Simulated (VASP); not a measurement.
# Ga8HN8 (a cell with a defect) in VASP: relaxation of the atoms with PBE

Aim: the relaxation of the atoms of Ga8HN8 (a cell with a defect) with PBE.

Everything below comes from runs of VASP 6.6.1. Logs are shortened: lines on timing, memory, paths and dates and some standing lists are left out, and cuts for length are marked.

### 1 The cell of the first run

The cell holds a defect, 17 atoms: a = 6.360 Å, b = 6.360 Å, c = 5.166 Å, α = 90.00°, β = 90.00°, γ = 120.00°.

### 2 Relaxation of the atoms, PBE

INCAR reads:

```
ALGO = Normal
EDIFF = 1E-7
EDIFFG = -0.05
ENCUT = 520
GGA = PE
GGA_COMPAT = False
IBRION = 2
ISIF = 2
ISMEAR = 0
LASPH = True
LCHARG = False
LREAL = False
LWAVE = False
NELECT = 146.0
NELM = 120
NELMIN = 4
NSW = 60
PREC = Accurate
SIGMA = 0.02
```

KPOINTS reads:

```
k-points
0
Gamma
  3 3 2
```

POSCAR reads:

```
Ga8HN8
1.0
    6.3600002494      0.0000000000      0.0000000000
   -3.1800001247      5.5079217840      0.0000000000
    0.0000000000      0.0000000000      5.1660000000
Ga N H
8 8 1
Direct
    0.1666666667      0.3333333333      0.0000000000
    0.3333333333      0.1666666667      0.5000000000
    0.1666666667      0.8333333333      0.0000000000
    0.3333333333      0.6666666667      0.5000000000
    0.6666666667      0.3333333333      0.0000000000
    0.8333333333      0.1666666667      0.5000000000
    0.6666666667      0.8333333333      0.0000000000
    0.8333333333      0.6666666667      0.5000000000
    0.1666666667      0.3333333333      0.3750000000
    0.3333333333      0.1666666667      0.8750000000
    0.1666666667      0.8333333333      0.3750000000
    0.3333333333      0.6666666667      0.8750000000
    0.6666666667      0.3333333333      0.3750000000
    0.8333333333      0.1666666667      0.8750000000
    0.6666666667      0.8333333333      0.3750000000
    0.8333333333      0.6666666667      0.8750000000
    0.0000000000      0.0000000000      0.1250000000
```

Potentials or basis: VASP PAW PBE potentials, release 64 (Ga_d, N, H).

Started as:

```console
cat potpaw_PBE.64/Ga_d/POTCAR potpaw_PBE.64/N/POTCAR potpaw_PBE.64/H/POTCAR > POTCAR
mpirun -np 1 vasp_std > vasp.out
```

OUTCAR:

```text
EDIFF = 1E-7
   EDIFFG = -0.05
   ENCUT = 520
   GGA = PE
   IBRION = 2
   ISIF = 2
   ISMEAR = 0
   LASPH = True
   LREAL = False
   NELECT = 146.0
   NELM = 120
   NELMIN = 4
   NSW = 60
   PREC = Accurate

 ion  position               nearest neighbor table
   1  0.167  0.333  0.000-   9 1.94  10 1.95  12 1.95  14 1.95
   2  0.333  0.167  0.500-  10 1.94   9 1.95  11 1.95  13 1.95
   3  0.167  0.833  0.000-  11 1.94  12 1.95  10 1.95  16 1.95
   4  0.333  0.667  0.500-  12 1.94  11 1.95   9 1.95  15 1.95
   5  0.667  0.333  0.000-  13 1.94  14 1.95  16 1.95  10 1.95
   6  0.833  0.167  0.500-  14 1.94  13 1.95  15 1.95   9 1.95
[... 8 lines left out ...]
  15  0.667  0.833  0.375-   7 1.94   8 1.95   6 1.95   4 1.95
  16  0.833  0.667  0.875-   8 1.94   7 1.95   5 1.95   3 1.95
  17  0.000  0.000  0.125-

  LATTYP: Found a hexagonal cell.
 ALAT       =     6.3600002494
 C/A-ratio  =     0.8122641191

  Lattice vectors:

 A1 = (   6.3600002494,   0.0000000000,   0.0000000000)
 A2 = (  -3.1800001247,   5.5079217840,   0.0000000000)
 A3 = (   0.0000000000,   0.0000000000,   5.1660000000)

Analysis of symmetry for initial positions (statically):
=====================================================================
 Subroutine PRICEL returns:
 Original cell was already a primitive cell.

 Routine SETGRP: Setting up the symmetry group for a
 hexagonal supercell.

 Subroutine GETGRP returns: Found  6 space group operations
 (whereof  6 operations were pure point group operations)
 out of a pool of 24 trial point group operations.

The static configuration has the point symmetry C_3v.

Analysis of symmetry for dynamics (positions and initial velocities):
=====================================================================
 Subroutine PRICEL returns:
 Original cell was already a primitive cell.

 Routine SETGRP: Setting up the symmetry group for a
 hexagonal supercell.

 Subroutine GETGRP returns: Found  6 space group operations
 (whereof  6 operations were pure point group operations)
 out of a pool of 24 trial point group operations.

The dynamic configuration has the point symmetry C_3v.

 Subroutine INISYM returns: Found  6 space group operations
 (whereof  6 operations are pure point group operations),
 and found     1 'primitive' translations

----------------------------------------------------------------------------------------

                                     Primitive cell

  volume of cell :     180.9670

  direct lattice vectors                    reciprocal lattice vectors
     6.360000249  0.000000000  0.000000000     0.157232698  0.090778341  0.000000000
    -3.180000125  5.507921784  0.000000000     0.000000000  0.181556681  0.000000000
     0.000000000  0.000000000  5.166000000     0.000000000  0.000000000  0.193573364

  length of vectors
     6.360000249  6.360000249  5.166000000     0.181556681  0.181556681  0.193573364

  position of ions in fractional coordinates (direct lattice)
     0.166666667  0.333333333  0.000000000
     0.333333333  0.166666667  0.500000000
     0.166666667  0.833333333  0.000000000
     0.333333333  0.666666667  0.500000000
     0.666666667  0.333333333  0.000000000
     0.833333333  0.166666667  0.500000000
[... 9 lines left out ...]
     0.833333333  0.666666667  0.875000000
     0.000000000  0.000000000  0.125000000

  ion indices of the primitive-cell ions
   primitive index   ion index
                 1           1
                 2           2
                 3           3
                 4           4
                 5           5
                 6           6
[... 9 lines left out ...]
                16          16
                17          17

----------------------------------------------------------------------------------------

 KPOINTS: k-points

Automatic generation of k-mesh.
 Grid dimensions read from file:
 generate k-points for:    3    3    2

 Generating k-lattice:

  Cartesian coordinates                     Fractional coordinates (reciprocal lattice)
     0.052410899  0.030259447  0.000000000     0.333333333  0.000000000  0.000000000
     0.000000000  0.060518894  0.000000000     0.000000000  0.333333333  0.000000000
     0.000000000  0.000000000  0.096786682     0.000000000  0.000000000  0.500000000

  Length of vectors
     0.060518894  0.060518894  0.096786682

  Shift w.r.t. Gamma in fractional coordinates (k-lattice)
     0.000000000  0.000000000  0.000000000

 Subroutine IBZKPT returns following result:
 ===========================================

 Found      6 irreducible k-points:

 Following reciprocal coordinates:
            Coordinates               Weight
  0.000000  0.000000  0.000000      1.000000
  0.333333  0.000000  0.000000      6.000000
  0.333333  0.333333  0.000000      2.000000
  0.000000  0.000000  0.500000      1.000000
  0.333333  0.000000  0.500000      6.000000
  0.333333  0.333333  0.500000      2.000000
   k-points           NKPTS =      6   k-points in BZ     NKDIM =      6   number of bands    NBANDS=     87
   number of dos      NEDOS =    301   number of ions     NIONS =     17
   total plane-waves  NPLWV =  92160
   dimension x,y,z NGX =    48 NGY =   48 NGZ =   40
   dimension x,y,z NGXF=    96 NGYF=   96 NGZF=   80
   ions per type =               8   8   1
   NGX,Y,Z   is equivalent  to a cutoff of  12.55, 12.55, 12.87 a.u.
   NGXF,Y,Z  is equivalent  to a cutoff of  25.09, 25.09, 25.74 a.u.
 SYSTEM =  unknown system
   PREC   = accura    normal or accurate (medium, high low for compatibility)
   ISTART =      0    job   : 0-new  1-cont  2-samecut
   ICHARG =      2    charge: 1-file 2-atom 10-const
   ISPIN  =      1    spin polarized calculation?
   LNONCOLLINEAR =      F non collinear calculations
   LSORBIT =      F    spin-orbit coupling
   LASPH  =      T    aspherical Exc in radial PAW
   ENCUT  =  520.0 eV  38.22 Ry    6.18 a.u.  11.83 11.83  9.61*2*pi/ulx,y,z
   NELM   =    120;   NELMIN=  4; NELMDL= -5     # of ELM steps
   EDIFF  = 0.1E-06   stopping-criterion for ELM
   LREAL  =      F    real-space projection
   EDIFFG = -.5E-01   stopping-criterion for IOM
   NSW    =     60    number of steps for IOM
   IBRION =      2    ionic relax: 0-MD 1-quasi-New 2-CG
   NFREE  =      1    steps in history (QN), initial steepest desc. (CG)
   ISIF   =      2    stress and relaxation
   ISYM   =      2    0-nonsym 1-usesym 2-fastsym
   POTIM  = 0.5000    time-step for ionic-motion
   TEBEG  =    0.0;   TEEND  =   0.0 temperature during run
   PSTRESS=    0.0 pullay stress
   NELECT =     146.0000    total number of electrons
   NUPDOWN=      -1.0000    fix difference up-down
   EMIN   =  10.00;   EMAX   =-10.00  energy-range for DOS
   EFERMI =   0.00;   METHOD = LEGACY
   ISMEAR =     0;   SIGMA  =   0.02  broadening in eV -4-tet -1-fermi 0-gaus
   EFERMI_NEDOS =   21; number of points for ismear=-14 and -15
   IALGO  =     38    algorithm
   IMIX   =      4    mixing-type and parameters
     AMIX     =   0.40;   BMIX     =  1.00
     AMIX_MAG =   1.60;   BMIX_MAG =  1.00
  volume/ion in A,a.u.               =      10.65        71.84
  Fermi-wavevector in a.u.,A,eV,Ry     =   1.524027  2.879994 31.601688  2.322659
  Thomas-Fermi vector in A             =   2.632390
   LORBIT       =      0    0 simple, 1 ext, 2 COOP (PROOUT), +10 PAW based schemes
   GGA     = PE    functional components
   LHFCALC =     F    Hartree Fock is set to
   AEXX    =    0.0000 exact exchange contribution
   IVDW    =     0    specifies the selected vdW correction
   LEPSILON=     F    determine dielectric tensor
   LRPA    =     F    only Hartree local field effects (RPA)
 conjugate gradient relaxation of ions
 non-spin polarized calculation
 Gauss-broadening in eV      SIGMA  =   0.02
  energy-cutoff  :      520.00
  volume of cell :      180.97
 maximum number of plane-waves:      4933
 NGX is ok and might be reduce to    48

--------------------------------------- Ionic step        1  -------------------------------------------

 number of electron     146.0000009 magnetization

 Free energy of the ion-electron system (eV)
  ---------------------------------------------------
  ext. energy  EPLUGINS =         0.00000000
  ---------------------------------------------------
  free energy    TOTEN  =       -90.19491999 eV

  energy without entropy =      -90.19491999  energy(sigma->0) =      -90.19491999

------------------------ aborting loop because EDIFF is reached ----------------------------------------

  FORCE on cell =-STRESS in cart. coord.  units (eV):
  Direction    XX          YY          ZZ          XY          YZ          ZX
  --------------------------------------------------------------------------------------
  -------------------------------------------------------------------------------------
  Total       22.3317824     22.3317824     27.4567260      0.0000000      0.0000000      0.0000000
  in kB      197.7127474    197.7127474    243.0860480      0.0000000      0.0000000      0.0000000
  external PRESSURE =     212.8371809 kB  Pullay stress =       0.0000000 kB
[... 134 lines left out ...]
  FREE ENERGIE OF THE ION-ELECTRON SYSTEM (eV)
  ---------------------------------------------------
  free  energy   TOTEN  =       -90.7609216070 eV

  energy  without entropy=      -90.7609216070  energy(sigma->0) =      -90.76092161

[... ionic steps 4 to 9 ...]

--------------------------------------- Ionic step       10  -------------------------------------------

 number of electron     146.0000008 magnetization

------------------------ aborting loop because EDIFF is reached ----------------------------------------

  FORCE on cell =-STRESS in cart. coord.  units (eV):
  Direction    XX          YY          ZZ          XY          YZ          ZX
  --------------------------------------------------------------------------------------
  -------------------------------------------------------------------------------------
  Total       21.6685036     21.6685036     27.0381990     -0.0000000      0.0000000     -0.0000000
  in kB      191.8404590    191.8404590    239.3806511     -0.0000000      0.0000000     -0.0000000
  external PRESSURE =     207.6871897 kB  Pullay stress =       0.0000000 kB
[... 87 lines left out ...]
  energy  without entropy=      -90.9032718095  energy(sigma->0) =      -90.90327181

--------------------------------------- Ionic step       12  -------------------------------------------

 number of electron     146.0000008 magnetization

 Free energy of the ion-electron system (eV)
  ---------------------------------------------------
  ext. energy  EPLUGINS =         0.00000000
  ---------------------------------------------------
  free energy    TOTEN  =       -90.90371696 eV

  energy without entropy =      -90.90371696  energy(sigma->0) =      -90.90371696

 E-fermi :   7.0226     XC(G=0): -11.8823

 val. band max:        6.9298081145   @ k =   0.3333   0.3333   0.5000
 cond. band min:       8.1966250370   @ k =   0.0000   0.0000   0.0000
 fundamental gap:      1.2668169225
 Fermi energy:         7.0226431746

 k-point     1 :       0.0000    0.0000    0.0000
  band No.  band energies     occupation
      1     -10.6565      2.00000
      2      -9.7132      2.00000
      3      -9.6895      2.00000
      4      -9.6895      2.00000
      5      -9.6384      2.00000
      6      -9.4971      2.00000
[... 517 lines left out ...]
     84      12.8994      0.00000
     85      13.0790      0.00000
 [bands above 85 left out]

------------------------ aborting loop because EDIFF is reached ----------------------------------------

  FORCE on cell =-STRESS in cart. coord.  units (eV):
  Direction    XX          YY          ZZ          XY          YZ          ZX
  --------------------------------------------------------------------------------------
  -------------------------------------------------------------------------------------
  Total       21.6926500     21.6926500     26.9751775      0.0000000      0.0000000     -0.0000000
  in kB      192.0542368    192.0542368    238.8226951      0.0000000      0.0000000     -0.0000000
  external PRESSURE =     207.6437229 kB  Pullay stress =       0.0000000 kB
[... 32 lines left out ...]
  FREE ENERGIE OF THE ION-ELECTRON SYSTEM (eV)
  ---------------------------------------------------
  free  energy   TOTEN  =       -90.9037169592 eV

  energy  without entropy=      -90.9037169592  energy(sigma->0) =      -90.90371696

 reached required accuracy - stopping structural energy minimisation
```

Run time: 9.3 min. Hardware: 1 thread of Intel Xeon 6975P-C (Granite Rapids), shared host; peak memory 0.33 GiB.

What came out:

```
Free energy                  : -90.9037 eV
Energy gained by relaxing    : 41.7 meV/atom
Ionic steps                  : 12
Largest force after relaxing : 0.034 eV/Å
```

Forces in eV/Å, atoms in the order of the input:
```
Ga   0.000 -0.001 -0.010
Ga  -0.005 -0.003 -0.002
Ga  -0.001  0.001 -0.010
Ga   0.000  0.000 -0.002
Ga   0.000  0.000  0.007
Ga   0.005 -0.003 -0.002
Ga   0.001  0.001 -0.010
Ga   0.000  0.006 -0.002
N    0.000 -0.002 -0.003
N    0.001  0.001  0.003
N   -0.001  0.001 -0.003
N    0.000  0.000  0.004
N    0.000  0.000 -0.006
N   -0.001  0.001  0.003
N    0.001  0.001 -0.003
N    0.000 -0.001  0.003
H    0.000  0.000  0.034
```

Step by step:
```tsv
step	energy change (eV)	largest force (eV/Å)	pressure (GPa)
1	0.0000	1.7122	21.28
2	-0.5605	1.1728	21.27
3	-0.5660	1.0619	21.21
4	-0.6552	0.5182	21.05
5	-0.6674	0.4870	21.02
6	-0.6979	0.2114	20.87
7	-0.7000	0.1659	20.81
8	-0.7070	0.0905	20.77
9	-0.7071	0.0935	20.76
10	-0.7083	0.0697	20.77
11	-0.7084	0.0689	20.77
12	-0.7088	0.0341	20.76
```

Final structure:
```
Ga N H
1.0
     6.36000    0.00000    0.00000
    -3.18000    5.50792    0.00000
     0.00000    0.00000    5.16600
Ga N H
8 8 1
Direct
  0.15907 0.31814 0.00562
  0.33317 0.16659 0.49057
  0.15907 0.84093 0.00562
  0.33333 0.66667 0.52232
  0.66667 0.33333 0.98418
  0.83341 0.16659 0.49057
  0.68186 0.84093 0.00562
  0.83341 0.66683 0.49057
  0.17136 0.34273 0.38665
  0.34237 0.17119 0.86057
  0.17136 0.82864 0.38665
  0.33333 0.66667 0.89661
  0.66667 0.33333 0.35976
  0.82881 0.17119 0.86057
  0.65727 0.82864 0.38665
  0.82881 0.65763 0.86057
  0.00000 0.00000 0.13190
```

Levels at points of the mesh, in eV from the Fermi level:
```tsv
k point	band 71	band 72	band 73	band 74	band 75	band 76
(0.00, 0.00, 0.00)	-1.48	-1.48	-1.21	1.17	2.63	3.40
(0.00, 0.00, 0.50)	-1.90	-1.90	-1.43	2.54	2.54	2.56
```

Caveat: the k points lie up to 0.61 Å⁻¹ apart; the cell carries a net charge on a neutralising background, which shifts energy and pressure; the cell is charged against a uniform background, so pressure and absolute levels hang on convention; the relaxation stopped at a loose force limit of 0.05 eV/Å, so its end isn't a converged minimum.
